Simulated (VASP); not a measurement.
B:

```
B
1.0
     2.44941    1.41417    4.17120
    -2.44941    1.41417    4.17120
     0.00000   -2.82833    4.17120
B
12
Direct
  0.00986 0.65443 0.00986
  0.00986 0.00986 0.65443
  0.65443 0.00986 0.00986
  0.34557 0.99014 0.99014
  0.99014 0.34557 0.99014
  0.99014 0.99014 0.34557
  0.22050 0.63176 0.22050
  0.22050 0.22050 0.63176
  0.63176 0.22050 0.22050
  0.36824 0.77950 0.77950
  0.77950 0.36824 0.77950
  0.77950 0.77950 0.36824
```

Base run:

```yaml
Program: VASP 6.6.1
Functional: HSE06
Potentials_or_basis: VASP PAW PBE potentials, release 64 (B)
Cutoff: 520 eV
k_mesh: 4 × 4 × 4
Occupations: gaussian, width 0.01 eV
Spin: no spin polarisation
```

Its results: band gap on the k mesh 2.10 eV (least direct gap 2.50 eV); pressure -2.1 GPa; largest force 0.046 eV/Å.

Question: The run is repeated on the same cell with these changes: functional from HSE06 to PBE0; further incar settings from ALGO = Normal; EDIFF = 1e-07; NBANDS = 30 to ALGO = Normal; EDIFF = 1e-06; NBANDS = 30. What comes out?

Answer: Band gap on the k mesh 2.80 eV (least direct gap 3.20 eV); pressure -2.3 GPa; largest force 0.052 eV/Å.

Caveats: the PAW data sets were made with another functional, which shifts forces and pressure a little.

A k mesh can miss the band edges.

Wall-clock times with 12 atoms in the input: PBE0 single point, 8.8 min on 4 MPI ranks of AMD EPYC 7R13 (Zen 3); HSE06 single point, 16 min on 4 MPI ranks of virtual AMD Turin. Launch command: `mpirun -np 4 vasp_std > vasp.out`. The times give a sense of scale, and aren't a controlled comparison. The hosts were shared with other jobs, which can slow a run.
